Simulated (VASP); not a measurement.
# Hf (P6/mmm) in VASP: relaxation of cell and atoms with r2SCAN

Aim: the relaxation of cell and atoms of Hf with r2SCAN.

Everything below comes from runs of VASP 6.6.1. Logs are shortened: lines on timing, memory, paths and dates and some standing lists are left out, and cuts for length are marked.

### 1 The cell of the first run

It takes space group P6/mmm (No. 191, hexagonal). Conventional cell: a = 4.962 Å, b = 4.962 Å, c = 3.086 Å, α = 90.00°, β = 90.00°, γ = 120.00°. Hf (site symmetry -6m2) has 11 Hf at 2.87 to 3.25 Å within 3.8 Å. Within 4.1 Å of Hf (site symmetry 6/mmm) lie 14 Hf at 3.09 to 3.25 Å.

This isn't the form of Hf at room conditions, which is hcp.

### 2 Relaxation of cell and atoms, r2SCAN

The input, POSCAR:

```
Hf
1.0
    4.9623295440      0.0000000000      0.0000000000
   -2.4811647720      4.2975034470      0.0000000000
    0.0000000000      0.0000000000      3.0862322500
Hf
3
Direct
    0.6666666700      0.3333333300      0.5000000000
    0.3333333300      0.6666666700      0.5000000000
    0.0000000000      0.0000000000      0.0000000000
```

The input, INCAR.step1:

```
ALGO = Normal
EDIFF = 1E-5
EDIFFG = -0.005
ENCUT = 550
GGA = PE
GGA_COMPAT = F
IBRION = 2
ISIF = 3
ISMEAR = 0
KPAR = 4
LASPH = T
LCHARG = F
LREAL = F
LWAVE = T
NELM = 120
NELMIN = 4
NSW = 100
PREC = Accurate
SIGMA = 0.1
```

The input, INCAR.step2:

```
ALGO = Normal
EDIFF = 1E-7
EDIFFG = -0.01
ENCUT = 550
GGA_COMPAT = F
IBRION = 2
ISIF = 3
ISMEAR = 0
ISTART = 1
KPAR = 4
LASPH = T
LCHARG = F
LMIXTAU = T
LREAL = F
LWAVE = F
METAGGA = R2SCAN
NELM = 120
NELMIN = 4
NSW = 100
PREC = Accurate
SIGMA = 0.1
```

The input, KPOINTS:

```
k-points
0
Gamma
  12 12 16
```

Potentials or basis: VASP PAW PBE potentials, release 64 (Hf_pv).

Started as:

```sh
> cat potpaw_PBE.64/Hf_pv/POTCAR > POTCAR
> cp INCAR.step1 INCAR
> mpirun -np 4 vasp_std > vasp.out
> cp INCAR.step2 INCAR
> mpirun -np 4 vasp_std > vasp.out
```

OUTCAR:

```text
EDIFF = 1E-7
   EDIFFG = -0.01
   ENCUT = 550
   IBRION = 2
   ISIF = 3
   ISMEAR = 0
   ISTART = 1
   LASPH = T
   LREAL = F
   METAGGA = R2SCAN
   NELM = 120
   NELMIN = 4
   NSW = 100
   PREC = Accurate

 ion  position               nearest neighbor table
   1  0.667  0.333  0.500-   2 2.87   2 2.87   2 2.87   3 3.25   3 3.25   3 3.25   3 3.25   3 3.25
                             3 3.25
   2  0.333  0.667  0.500-   1 2.87   1 2.87   1 2.87   3 3.25   3 3.25   3 3.25   3 3.25   3 3.25
                             3 3.25
   3  0.000  0.000  0.000-   1 3.25   2 3.25   1 3.25   2 3.25   2 3.25   2 3.25   1 3.25   1 3.25
                             1 3.25   1 3.25   2 3.25   2 3.25

  LATTYP: Found a hexagonal cell.
 ALAT       =     4.9623295440
 C/A-ratio  =     0.6219321435

  Lattice vectors:

 A1 = (   4.9623295440,   0.0000000000,   0.0000000000)
 A2 = (  -2.4811647720,   4.2975034470,   0.0000000000)
 A3 = (   0.0000000000,   0.0000000000,   3.0862322500)

Analysis of symmetry for initial positions (statically):
=====================================================================
 Subroutine PRICEL returns:
 Original cell was already a primitive cell.

 Routine SETGRP: Setting up the symmetry group for a
 hexagonal supercell.

 Subroutine GETGRP returns: Found 24 space group operations
 (whereof 24 operations were pure point group operations)
 out of a pool of 24 trial point group operations.

The static configuration has the point symmetry D_6h.

Analysis of symmetry for dynamics (positions and initial velocities):
=====================================================================
 Subroutine PRICEL returns:
 Original cell was already a primitive cell.

 Routine SETGRP: Setting up the symmetry group for a
 hexagonal supercell.

 Subroutine GETGRP returns: Found 24 space group operations
 (whereof 24 operations were pure point group operations)
 out of a pool of 24 trial point group operations.

The dynamic configuration has the point symmetry D_6h.

 Subroutine INISYM returns: Found 24 space group operations
 (whereof 24 operations are pure point group operations),
 and found     1 'primitive' translations

----------------------------------------------------------------------------------------

                                     Primitive cell

  volume of cell :      65.8158

  direct lattice vectors                    reciprocal lattice vectors
     4.962329544  0.000000000  0.000000000     0.201518257  0.116346620  0.000000000
    -2.481164772  4.297503447  0.000000000     0.000000000  0.232693240  0.000000000
     0.000000000  0.000000000  3.086232250     0.000000000  0.000000000  0.324019685

  length of vectors
     4.962329544  4.962329544  3.086232250     0.232693240  0.232693240  0.324019685

  position of ions in fractional coordinates (direct lattice)
     0.666666670  0.333333330  0.500000000
     0.333333330  0.666666670  0.500000000
     0.000000000  0.000000000  0.000000000

  ion indices of the primitive-cell ions
   primitive index   ion index
                 1           1
                 2           2
                 3           3

----------------------------------------------------------------------------------------

 KPOINTS: k-points

Automatic generation of k-mesh.
 Grid dimensions read from file:
 generate k-points for:   12   12   16

 Generating k-lattice:

  Cartesian coordinates                     Fractional coordinates (reciprocal lattice)
     0.016793188  0.009695552  0.000000000     0.083333333  0.000000000  0.000000000
     0.000000000  0.019391103  0.000000000     0.000000000  0.083333333  0.000000000
     0.000000000  0.000000000  0.020251230     0.000000000  0.000000000  0.062500000

  Length of vectors
     0.019391103  0.019391103  0.020251230

  Shift w.r.t. Gamma in fractional coordinates (k-lattice)
     0.000000000  0.000000000  0.000000000

 Subroutine IBZKPT returns following result:
 ===========================================

 Found    171 irreducible k-points:

 Following reciprocal coordinates:
            Coordinates               Weight
  0.000000  0.000000  0.000000      1.000000
  0.083333 -0.000000  0.000000      6.000000
  0.166667  0.000000  0.000000      6.000000
  0.250000 -0.000000  0.000000      6.000000
  0.333333  0.000000  0.000000      6.000000
  0.416667  0.000000  0.000000      6.000000
[... 16 lines left out ...]
  0.250000 -0.000000  0.062500     12.000000
  0.333333  0.000000  0.062500     12.000000
 [... further k-points ...]
   k-points           NKPTS =    171   k-points in BZ     NKDIM =    171   number of bands    NBANDS=     19
   number of dos      NEDOS =    301   number of ions     NIONS =      3
   total plane-waves  NPLWV =  38400
   dimension x,y,z NGX =    40 NGY =   40 NGZ =   24
   dimension x,y,z NGXF=    80 NGYF=   80 NGZF=   48
   ions per type =               3
   NGX,Y,Z   is equivalent  to a cutoff of  13.40, 13.40, 12.93 a.u.
   NGXF,Y,Z  is equivalent  to a cutoff of  26.80, 26.80, 25.86 a.u.
 SYSTEM =  unknown system
   PREC   = accura    normal or accurate (medium, high low for compatibility)
   ISTART =      1    job   : 0-new  1-cont  2-samecut
   ICHARG =      0    charge: 1-file 2-atom 10-const
   ISPIN  =      1    spin polarized calculation?
   LNONCOLLINEAR =      F non collinear calculations
   LSORBIT =      F    spin-orbit coupling
   LASPH  =      T    aspherical Exc in radial PAW
   ENCUT  =  550.0 eV  40.42 Ry    6.36 a.u.   9.49  9.49  5.90*2*pi/ulx,y,z
   NELM   =    120;   NELMIN=  4; NELMDL=  0     # of ELM steps
   EDIFF  = 0.1E-06   stopping-criterion for ELM
   LREAL  =      F    real-space projection
   EDIFFG = -.1E-01   stopping-criterion for IOM
   NSW    =    100    number of steps for IOM
   IBRION =      2    ionic relax: 0-MD 1-quasi-New 2-CG
   NFREE  =      1    steps in history (QN), initial steepest desc. (CG)
   ISIF   =      3    stress and relaxation
   ISYM   =      2    0-nonsym 1-usesym 2-fastsym
   POTIM  = 0.5000    time-step for ionic-motion
   TEBEG  =    0.0;   TEEND  =   0.0 temperature during run
   PSTRESS=    0.0 pullay stress
   NELECT =      30.0000    total number of electrons
   NUPDOWN=      -1.0000    fix difference up-down
   EMIN   =  10.00;   EMAX   =-10.00  energy-range for DOS
   EFERMI =   0.00;   METHOD = LEGACY
   ISMEAR =     0;   SIGMA  =   0.10  broadening in eV -4-tet -1-fermi 0-gaus
   EFERMI_NEDOS =   21; number of points for ismear=-14 and -15
   IALGO  =     38    algorithm
   IMIX   =      4    mixing-type and parameters
     AMIX     =   0.40;   BMIX     =  1.00
     AMIX_MAG =   1.60;   BMIX_MAG =  1.00
  volume/ion in A,a.u.               =      21.94       148.05
  Fermi-wavevector in a.u.,A,eV,Ry     =   1.259907  2.380879 21.597416  1.587365
  Thomas-Fermi vector in A             =   2.393443
   LORBIT       =      0    0 simple, 1 ext, 2 COOP (PROOUT), +10 PAW based schemes
   METAGGA = R2SCAN    functional components
   LHFCALC =     F    Hartree Fock is set to
   AEXX    =    0.0000 exact exchange contribution
   IVDW    =     0    specifies the selected vdW correction
   LEPSILON=     F    determine dielectric tensor
   LRPA    =     F    only Hartree local field effects (RPA)
 conjugate gradient relaxation of ions
 non-spin polarized calculation
 Gauss-broadening in eV      SIGMA  =   0.10
  energy-cutoff  :      550.00
  volume of cell :       65.82
 maximum number of plane-waves:      1980
 NGX is ok and might be reduce to    40

--------------------------------------- Ionic step        1  -------------------------------------------

 number of electron      30.0000003 magnetization

 Free energy of the ion-electron system (eV)
  ---------------------------------------------------
  ext. energy  EPLUGINS =         0.00000000
  ---------------------------------------------------
  free energy    TOTEN  =      -135.35486518 eV

  energy without entropy =     -135.34386357  energy(sigma->0) =     -135.34936437

------------------------ aborting loop because EDIFF is reached ----------------------------------------

  FORCE on cell =-STRESS in cart. coord.  units (eV):
  Direction    XX          YY          ZZ          XY          YZ          ZX
  --------------------------------------------------------------------------------------
  -------------------------------------------------------------------------------------
  Total        0.0492687      0.0492687     -0.0536466      0.0000000     -0.0000000      0.0000000
  in kB        1.1993646      1.1993646     -1.3059365      0.0000000     -0.0000000      0.0000000
  external PRESSURE =       0.3642642 kB  Pullay stress =       0.0000000 kB

 VOLUME and BASIS-vectors are now :
 -----------------------------------------------------------------------------
  energy-cutoff  :      550.00
  volume of cell :       65.82
      direct lattice vectors                 reciprocal lattice vectors
     4.962329544  0.000000000  0.000000000     0.201518257  0.116346620  0.000000000
    -2.481164772  4.297503447  0.000000000     0.000000000  0.232693240  0.000000000
     0.000000000  0.000000000  3.086232250     0.000000000  0.000000000  0.324019685

 POSITION                                       TOTAL-FORCE (eV/Angst)
 -----------------------------------------------------------------------------------
      2.48116      1.43250      1.54312         0.000000     -0.000000      0.000000
     -0.00000      2.86500      1.54312        -0.000000      0.000000      0.000000
      0.00000      0.00000      0.00000         0.000000      0.000000      0.000000
 -----------------------------------------------------------------------------------
    total drift:                                0.000000     -0.000000      0.000000

  FREE ENERGIE OF THE ION-ELECTRON SYSTEM (eV)
  ---------------------------------------------------
  free  energy   TOTEN  =      -135.3548651770 eV

  energy  without entropy=     -135.3438635691  energy(sigma->0) =     -135.34936437

--------------------------------------- Ionic step        2  -------------------------------------------

 number of electron      30.0000003 magnetization

 Free energy of the ion-electron system (eV)
  ---------------------------------------------------
  ext. energy  EPLUGINS =         0.00000000
  ---------------------------------------------------
  free energy    TOTEN  =      -135.35490498 eV

  energy without entropy =     -135.34399427  energy(sigma->0) =     -135.34944962

 E-fermi :   4.7718     XC(G=0): -12.2527

 val. band max:        4.7712148355   @ k =   0.4167   0.0833   0.1250
 cond. band min:       4.7730839488   @ k =   0.3333   0.3333   0.1875
 fundamental gap:      0.0018691133
 Fermi energy:         4.7718470630

 k-point     1 :       0.0000    0.0000    0.0000
  band No.  band energies     occupation
      1     -27.0661      2.00000
      2     -27.0661      2.00000
      3     -27.0652      2.00000
      4     -27.0652      2.00000
      5     -26.6643      2.00000
      6     -26.4286      2.00000
[... 11 lines left out ...]
     18       7.1499      0.00000
     19       7.1499      0.00000

 k-point     2 :       0.0833   -0.0000    0.0000
  band No.  band energies     occupation
      1     -27.1379      2.00000
      2     -27.1283      2.00000
      3     -26.9920      2.00000
      4     -26.9848      2.00000
      5     -26.6610      2.00000
      6     -26.4295      2.00000
[... 476 lines left out ...]
 k-point    24 :       0.3333    0.0000    0.0625
  band No.  band energies     occupation
      1     -27.2959      2.00000
      2     -27.1289      2.00000
      3     -26.8186      2.00000
      4     -26.8127      2.00000
      5     -26.6458      2.00000
      6     -26.4861      2.00000
[... 11 lines left out ...]
     18       5.9589      0.00000
     19       6.6891      0.00000

 [... further k-points ...]

------------------------ aborting loop because EDIFF is reached ----------------------------------------

  FORCE on cell =-STRESS in cart. coord.  units (eV):
  Direction    XX          YY          ZZ          XY          YZ          ZX
  --------------------------------------------------------------------------------------
  -------------------------------------------------------------------------------------
  Total       -0.0264050     -0.0264050      0.0075663      0.0000000      0.0000000      0.0000000
  in kB       -0.6423216     -0.6423216      0.1840570      0.0000000      0.0000000      0.0000000
  external PRESSURE =      -0.3668620 kB  Pullay stress =       0.0000000 kB

 VOLUME and BASIS-vectors are now :
 -----------------------------------------------------------------------------
  energy-cutoff  :      550.00
  volume of cell :       65.86
      direct lattice vectors                 reciprocal lattice vectors
     4.966261119  0.000000000  0.000000000     0.201358724  0.116254513  0.000000000
    -2.483130560  4.300908291  0.000000000    -0.000000000  0.232509027  0.000000000
     0.000000000 -0.000000000  3.083569806    -0.000000000 -0.000000000  0.324299453

 POSITION                                       TOTAL-FORCE (eV/Angst)
 -----------------------------------------------------------------------------------
      2.48313      1.43364      1.54178         0.000000     -0.000000     -0.000000
     -0.00000      2.86727      1.54178        -0.000000      0.000000      0.000000
      0.00000      0.00000      0.00000        -0.000000      0.000000      0.000000
 -----------------------------------------------------------------------------------
    total drift:                                0.000000     -0.000000      0.000000

  FREE ENERGIE OF THE ION-ELECTRON SYSTEM (eV)
  ---------------------------------------------------
  free  energy   TOTEN  =      -135.3549049774 eV

  energy  without entropy=     -135.3439942712  energy(sigma->0) =     -135.34944962

 reached required accuracy - stopping structural energy minimisation
```

Wall time 12 min (4 MPI ranks of Oxide Virtual Turin-like, shared host); peak memory 0.33 GiB.

What came out:

* Free energy: -135.3549 eV
* Relaxed volume: 21.95 Å³/atom
* Relaxed cell: a = 4.966 Å, b = 4.966 Å, c = 3.084 Å, α = 90.00°, β = 90.00°, γ = 120.00°
* Space group after relaxing (to 0.1 Å): P6/mmm (No. 191)
* Energy gained by relaxing: 0.0 meV/atom
* Ionic steps: 2
* Pressure after relaxing: 0.0 GPa
* Band gap on the k mesh: zero (bands 15 and 16 overlap by 0.91 eV)

Final structure:
```
Hf
1.0
     4.96626    0.00000    0.00000
    -2.48313    4.30091    0.00000
     0.00000    0.00000    3.08357
Hf
3
Direct
  0.66667 0.33333 0.50000
  0.33333 0.66667 0.50000
  0.00000 0.00000 0.00000
```

Levels at points of the mesh, in eV from the Fermi level:
```csv
k point,band 13,band 14,band 15,band 16,band 17,band 18
"(0.00, 0.00, 0.00)",-0.80,-0.72,-0.72,-0.53,1.33,2.38
"(0.50, 0.00, 0.00)",-0.46,-0.32,-0.31,0.24,0.86,1.02
"(0.00, 0.00, 0.50)",-2.41,-2.03,-2.03,1.47,1.47,2.21
"(0.50, 0.00, 0.50)",-1.48,-0.90,-0.85,0.47,0.74,1.23
```

Caveat: the PAW data sets were made with another functional, which shifts forces and pressure a little; spin-orbit coupling is left out, which moves the levels of the heavy elements.
